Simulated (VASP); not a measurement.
# EuS (Fm-3m) in VASP: further runs, part 2 of 2

VASP 6.6.1. Earlier steps stand in the parts before.

### Step 3. Single point, PBEsol+U, collinear spin, ferromagnetic start

POSCAR

```
EuS
1.0
    0.0000000000      2.9785000000      2.9785000000
    2.9785000000      0.0000000000      2.9785000000
    2.9785000000      2.9785000000      0.0000000000
Eu S
1 1
Direct
    0.0000000000      0.0000000000      0.0000000000
    0.5000000000      0.5000000000      0.5000000000
```

INCAR.step1

```
SYSTEM = EuS
PREC = Accurate
ENCUT = 520
EDIFF = 1E-6
ISMEAR = -1
SIGMA = 0.05
LREAL = .False.
LASPH = .True.
NELM = 200
ALGO = Normal
ISIF = 2
LWAVE = .False.
LCHARG = .True.
ISPIN = 2
MAGMOM = 7 0
LMAXMIX = 6
LDAU = .True.
LDAUTYPE = 2
LDAUL = 3 -1
LDAUU = 4 0
LDAUJ = 0 0
LDAUPRINT = 1
GGA = PS
NBANDS = 22
GGA_COMPAT = .False.
NEDOS = 2001
LORBIT = 11
```

KPOINTS.step1

```
Automatic mesh
0
Gamma
  8 8 8
  0 0 0
```

INCAR.step2

```
SYSTEM = EuS
PREC = Accurate
ENCUT = 520
EDIFF = 1E-6
ISMEAR = -5
SIGMA = 0.05
LREAL = .False.
LASPH = .True.
NELM = 200
ALGO = Normal
ISIF = 2
LWAVE = .False.
LCHARG = .False.
ISPIN = 2
MAGMOM = 7 0
LORBIT = 11
LMAXMIX = 6
LDAU = .True.
LDAUTYPE = 2
LDAUL = 3 -1
LDAUU = 4 0
LDAUJ = 0 0
LDAUPRINT = 1
GGA = PS
NBANDS = 22
NEDOS = 1001
ICHARG = 11
GGA_COMPAT = .False.
```

KPOINTS.step2

```
Automatic mesh
0
Gamma
  12 12 12
  0 0 0
```

Potentials or basis: VASP PAW PBE potentials, release 64 (Eu, S).

Launch:

```
$ cat potpaw_PBE.64/Eu/POTCAR potpaw_PBE.64/S/POTCAR > POTCAR
$ cp INCAR.step1 INCAR
$ cp KPOINTS.step1 KPOINTS
$ mpirun -np 1 vasp_std > vasp.out
$ cp INCAR.step2 INCAR
$ cp KPOINTS.step2 KPOINTS
$ mpirun -np 1 vasp_std > vasp.out
```

OUTCAR:

```text
SYSTEM = EuS
   PREC = Accurate
   ENCUT = 520
   EDIFF = 1E-6
   ISMEAR = -5
   LREAL = .False.
   LASPH = .True.
   NELM = 200
   ISIF = 2
   ISPIN = 2
   LORBIT = 11
   GGA = PS
   ICHARG = 11

 ion  position               nearest neighbor table
   1  0.000  0.000  0.000-   2 2.98   2 2.98   2 2.98   2 2.98   2 2.98   2 2.98
   2  0.500  0.500  0.500-   1 2.98   1 2.98   1 2.98   1 2.98   1 2.98   1 2.98

  LATTYP: Found a face centered cubic cell.
 ALAT       =     5.9570000000

  Lattice vectors:

 A1 = (   0.0000000000,   2.9785000000,   2.9785000000)
 A2 = (   2.9785000000,   0.0000000000,   2.9785000000)
 A3 = (   2.9785000000,   2.9785000000,   0.0000000000)

Analysis of symmetry for initial positions (statically):
=====================================================================
 Subroutine PRICEL returns:
[... 244 lines left out ...]
      3     -15.5587      1.00000
      4     -15.5587      1.00000
      5      -9.2742      1.00000
      6       1.2808      1.00000
[... 1193 lines left out ...]
     21      11.9824      0.00000
     22      12.4732      0.00000

 [... further k-points ...]

------------------------ aborting loop because EDIFF is reached ----------------------------------------

  FORCE on cell =-STRESS in cart. coord.  units (eV):
  Direction    XX          YY          ZZ          XY          YZ          ZX
  --------------------------------------------------------------------------------------
  -------------------------------------------------------------------------------------
  Total       -0.8906034     -0.8906034     -0.8906034      0.0000000      0.0000000     -0.0000000
  in kB      -27.0005182    -27.0005182    -27.0005182      0.0000000      0.0000000     -0.0000000
  external PRESSURE =     -27.0005182 kB  Pullay stress =       0.0000000 kB

 VOLUME and BASIS-vectors are now :
 -----------------------------------------------------------------------------
  energy-cutoff  :      520.00
  volume of cell :       52.85
      direct lattice vectors                 reciprocal lattice vectors
     0.000000000  2.978500000  2.978500000    -0.167869733  0.167869733  0.167869733
     2.978500000  0.000000000  2.978500000     0.167869733 -0.167869733  0.167869733
     2.978500000  2.978500000  0.000000000     0.167869733  0.167869733 -0.167869733

 POSITION                                       TOTAL-FORCE (eV/Angst)
 -----------------------------------------------------------------------------------
      0.00000      0.00000      0.00000        -0.000000     -0.000000      0.000000
      2.97850      2.97850      2.97850         0.000000      0.000000     -0.000000
 -----------------------------------------------------------------------------------
    total drift:                                0.000000     -0.000000     -0.000000

  FREE ENERGIE OF THE ION-ELECTRON SYSTEM (eV)
  ---------------------------------------------------
  free  energy   TOTEN  =       -19.8854719630 eV

  energy  without entropy=      -19.8854719630  energy(sigma->0) =      -19.88547196

 total charge

# of ion       s       p       d       f       tot
--------------------------------------------------
    1        2.025   5.747   0.262   6.780  14.814
    2        1.312   2.416   0.000   0.000   3.727
--------------------------------------------------
tot          3.336   8.163   0.262   6.780  18.541

 magnetization (x)

# of ion       s       p       d       f       tot
--------------------------------------------------
    1       -0.013  -0.104   0.057   6.758   6.699
    2       -0.007  -0.063   0.000   0.000  -0.069
--------------------------------------------------
tot         -0.019  -0.167   0.057   6.758   6.629
```

OUTCAR.step1:

```text
SYSTEM = EuS
   PREC = Accurate
   ENCUT = 520
   EDIFF = 1E-6
   ISMEAR = -1
   LREAL = .False.
[... 1498 lines left out ...]

 total charge

# of ion       s       p       d       f       tot
--------------------------------------------------
    1        2.025   5.747   0.263   6.775  14.811
    2        1.312   2.416   0.000   0.000   3.727
--------------------------------------------------
tot          3.336   8.163   0.263   6.775  18.538

 magnetization (x)

# of ion       s       p       d       f       tot
--------------------------------------------------
    1       -0.013  -0.104   0.058   6.754   6.696
    2       -0.007  -0.063   0.000   0.000  -0.069
--------------------------------------------------
tot         -0.019  -0.167   0.058   6.754   6.626
```

Run time: 4.7 min. Hardware: 1 thread of Oxide Virtual Turin-like, shared host; peak memory 0.27 GiB.

Results:

```
Net moment                                            : 7.00 μB per cell
Site moments                                          : Eu +6.70; S -0.07 μB
Valence electrons inside the program's atomic spheres : Eu 14.81; S 3.73
```

Eigenvalues of the final occupation matrices:
```
    site  spin  trace                         eigenvalues
site 1 f     1   6.77  0.96 0.96 0.96 0.97 0.97 0.97 0.97
site 1 f     2   0.01  0.00 0.00 0.00 0.00 0.00 0.00 0.00
```

Caveat: the PAW data sets were made with another functional, which shifts forces and pressure a little; spin-orbit coupling is left out, which moves the levels of the heavy elements; a cell with one magnetic atom can't hold antiferromagnetic order, which such compounds often take. The state reached can hang on the start; a lower one may exist.

### Step 4. Single point, PBEsol+U, collinear spin, ferromagnetic start

POSCAR is that of step 3.

INCAR.step1

```
PREC     = Accurate       # precision mode
ENCUT    = 520            # plane-wave cutoff, eV
EDIFF    = 1E-6           # SCF threshold, eV
ISMEAR   = -1             # smearing method
SIGMA    = 0.05           # smearing width, eV
LREAL    = F              # projectors in reciprocal space
LASPH    = T              # aspherical terms in the spheres
NELM     = 200            # most SCF steps
ALGO     = Normal         # electronic algorithm
ISIF     = 2              # what is computed and relaxed
LWAVE    = F              # write WAVECAR
LCHARG   = T              # write CHGCAR
ISPIN    = 2              # spin polarisation
MAGMOM   = 7 0            # initial moments
LMAXMIX  = 6              # l up to which the mixer works
LDAU     = T              # DFT+U
LDAUTYPE = 2            
LDAUL    = 3 -1           # shell
LDAUU    = 6 0            # U, eV
LDAUJ    = 0 0          
LDAUPRINT= 1            
GGA      = PS             # functional
NBANDS   = 22             # bands
GGA_COMPAT= F            
NEDOS    = 2001           # points of the DOS
LORBIT   = 11             # projections on sites
```

KPOINTS.step1

```
regular mesh
0
Gamma
  8 8 8
```

INCAR.step2

```
PREC     = Accurate       # precision mode
ENCUT    = 520            # plane-wave cutoff, eV
EDIFF    = 1E-6           # SCF threshold, eV
ISMEAR   = -5             # smearing method
SIGMA    = 0.05           # smearing width, eV
LREAL    = F              # projectors in reciprocal space
LASPH    = T              # aspherical terms in the spheres
NELM     = 200            # most SCF steps
ALGO     = Normal         # electronic algorithm
ISIF     = 2              # what is computed and relaxed
LWAVE    = F              # write WAVECAR
LCHARG   = F              # write CHGCAR
ISPIN    = 2              # spin polarisation
MAGMOM   = 7 0            # initial moments
LORBIT   = 11             # projections on sites
LMAXMIX  = 6              # l up to which the mixer works
LDAU     = T              # DFT+U
LDAUTYPE = 2            
LDAUL    = 3 -1           # shell
LDAUU    = 6 0            # U, eV
LDAUJ    = 0 0          
LDAUPRINT= 1            
GGA      = PS             # functional
NBANDS   = 22             # bands
NEDOS    = 2001           # points of the DOS
ICHARG   = 11             # starting density
GGA_COMPAT= F
```

KPOINTS.step2

```
regular mesh
0
Gamma
  12 12 12
```

Launch:

```
$ cat potpaw_PBE.64/Eu/POTCAR potpaw_PBE.64/S/POTCAR > POTCAR
$ cp INCAR.step1 INCAR
$ cp KPOINTS.step1 KPOINTS
$ mpirun -np 1 vasp_std > vasp.out
$ cp INCAR.step2 INCAR
$ cp KPOINTS.step2 KPOINTS
$ mpirun -np 1 vasp_std > vasp.out
```

It took 5.2 min on 1 thread of Oxide Virtual Turin-like, shared host; peak memory 0.27 GiB.

Results (log left out):

```yaml
Net_moment: 7.00 μB per cell
Site_moments: Eu +6.73; S -0.06 μB
Valence_electrons_inside_the_program's_atomic_spheres: Eu 14.85; S 3.73
```

Levels at points of the mesh, in eV from the valence-band top:
Spin up:
| k point | band 12 | band 13 | band 14 | band 15 | band 16 | band 17 | band 18 | band 19 |
| --- | --- | --- | --- | --- | --- | --- | --- | --- |
| (0.00, 0.00, 0.00) | -0.58 | 0.00 | 0.00 | 0.00 | 1.87 | 2.25 | 2.25 | 2.25 |
| (0.50, 0.00, 0.00) | -0.61 | -0.61 | -0.58 | -0.57 | 3.93 | 4.44 | 4.93 | 4.93 |
| (0.50, 0.50, 0.00) | -0.63 | -0.60 | -0.28 | -0.28 | 0.28 | 4.32 | 4.34 | 5.78 |
Spin down:
| k point | band 6 | band 7 | band 8 | band 9 | band 10 | band 11 |
| --- | --- | --- | --- | --- | --- | --- |
| (0.00, 0.00, 0.00) | -1.50 | -1.50 | -1.50 | 2.30 | 2.89 | 2.89 |
| (0.50, 0.00, 0.00) | -4.15 | -2.70 | -2.70 | 4.10 | 5.11 | 5.89 |
| (0.50, 0.50, 0.00) | -2.69 | -1.87 | -1.87 | 0.80 | 4.92 | 5.17 |

Eigenvalues of the final occupation matrices:
```tsv
site	spin	trace	eigenvalues
site 1 f	1	6.82	0.97 0.97 0.97 0.97 0.98 0.98 0.98
site 1 f	2	0.01	0.00 0.00 0.00 0.00 0.00 0.00 0.00
```

Caveat: the PAW data sets were made with another functional, which shifts forces and pressure a little; spin-orbit coupling is left out, which moves the levels of the heavy elements; a cell with one magnetic atom can't hold antiferromagnetic order, which such compounds often take. The state reached can hang on the start; a lower one may exist.

### Step 5. Single point, PBEsol+U, collinear spin, ferromagnetic start

POSCAR is that of step 4.

INCAR.step1

```
PREC = Accurate
ENCUT = 520
EDIFF = 1E-6
ISMEAR = -1
SIGMA = 0.05
LREAL = False
LASPH = True
NELM = 200
ALGO = Normal
ISIF = 2
LWAVE = False
LCHARG = True
ISPIN = 2
MAGMOM = 7 0
LMAXMIX = 6
LDAU = True
LDAUTYPE = 2
LDAUL = 3 -1
LDAUU = 8 0
LDAUJ = 0 0
LDAUPRINT = 1
GGA = PS
NBANDS = 22
GGA_COMPAT = False
NEDOS = 2001
LORBIT = 11
```

KPOINTS.step1 is that of step 4.

INCAR.step2

```
PREC = Accurate
ENCUT = 520
EDIFF = 1E-6
ISMEAR = -5
SIGMA = 0.05
LREAL = False
LASPH = True
NELM = 200
ALGO = Normal
ISIF = 2
LWAVE = False
LCHARG = False
ISPIN = 2
MAGMOM = 7 0
LORBIT = 11
LMAXMIX = 6
LDAU = True
LDAUTYPE = 2
LDAUL = 3 -1
LDAUU = 8 0
LDAUJ = 0 0
LDAUPRINT = 1
GGA = PS
NEDOS = 2001
ICHARG = 11
GGA_COMPAT = False
```

KPOINTS.step2 is that of step 4.

Launch:

```
$ cat potpaw_PBE.64/Eu/POTCAR potpaw_PBE.64/S/POTCAR > POTCAR
$ cp INCAR.step1 INCAR
$ cp KPOINTS.step1 KPOINTS
$ mpirun -np 1 vasp_std > vasp.out
$ cp INCAR.step2 INCAR
$ cp KPOINTS.step2 KPOINTS
$ mpirun -np 1 vasp_std > vasp.out
```

Wall time 5.5 min (1 thread of Oxide Virtual Turin-like, shared host); peak memory 0.25 GiB.

It converged, with:

- Net moment: 7.00 μB per cell
- Site moments: Eu +6.75; S -0.06 μB
- Valence electrons inside the program's atomic spheres: Eu 14.88; S 3.74

Levels at points of the mesh, in eV from the valence-band top:
Spin up:
```
           k point  band 13  band 14  band 15  band 16  band 17  band 18
(0.00, 0.00, 0.00)     0.00     0.00     0.00     2.36     2.75     2.75
(0.50, 0.00, 0.00)    -0.85    -0.83    -0.82     4.39     4.95     5.45
(0.50, 0.50, 0.00)    -0.84    -0.38    -0.38     0.78     4.82     4.85
```
Spin down:
| k point | band 6 | band 7 | band 8 | band 9 | band 10 | band 11 |
| --- | --- | --- | --- | --- | --- | --- |
| (0.00, 0.00, 0.00) | -1.02 | -1.02 | -1.02 | 2.77 | 3.37 | 3.37 |
| (0.50, 0.00, 0.00) | -3.68 | -2.23 | -2.23 | 4.59 | 5.59 | 6.39 |
| (0.50, 0.50, 0.00) | -2.21 | -1.39 | -1.39 | 1.27 | 5.39 | 5.68 |

Eigenvalues of the final occupation matrices:
```csv
site,spin,trace,eigenvalues
site 1 f,1,6.85,0.98 0.98 0.98 0.98 0.98 0.98 0.98
site 1 f,2,0.01,0.00 0.00 0.00 0.00 0.00 0.00 0.00
```

Caveat: the PAW data sets were made with another functional, which shifts forces and pressure a little; spin-orbit coupling is left out, which moves the levels of the heavy elements; a cell with one magnetic atom can't hold antiferromagnetic order, which such compounds often take. The state reached can hang on the start; a lower one may exist.

### Step 6. Overview

| U | moment (μB) |
| --- | --- |
| Eu f U = 2.0 eV | 6.99 |
| Eu f U = 4.0 eV | 7.00 |
| Eu f U = 6.0 eV | 7.00 |
| Eu f U = 8.0 eV | 7.00 |

Alike in all rows: task single point; level PBEsol+U; potentials or basis VASP PAW PBE potentials, release 64 (Eu, S); spin collinear, ferromagnetic start; cell as given; k mesh 8 × 8 × 8; cutoff (eV) 520; smearing fermi-dirac 0.05 eV.

Caveats: the PAW data sets were made with another functional, which shifts forces and pressure a little; spin-orbit coupling is left out, which moves the levels of the heavy elements; a cell with one magnetic atom can't hold antiferromagnetic order, which such compounds often take.

Total energies depend on the potentials used, so only differences within one code and one set of settings carry meaning.
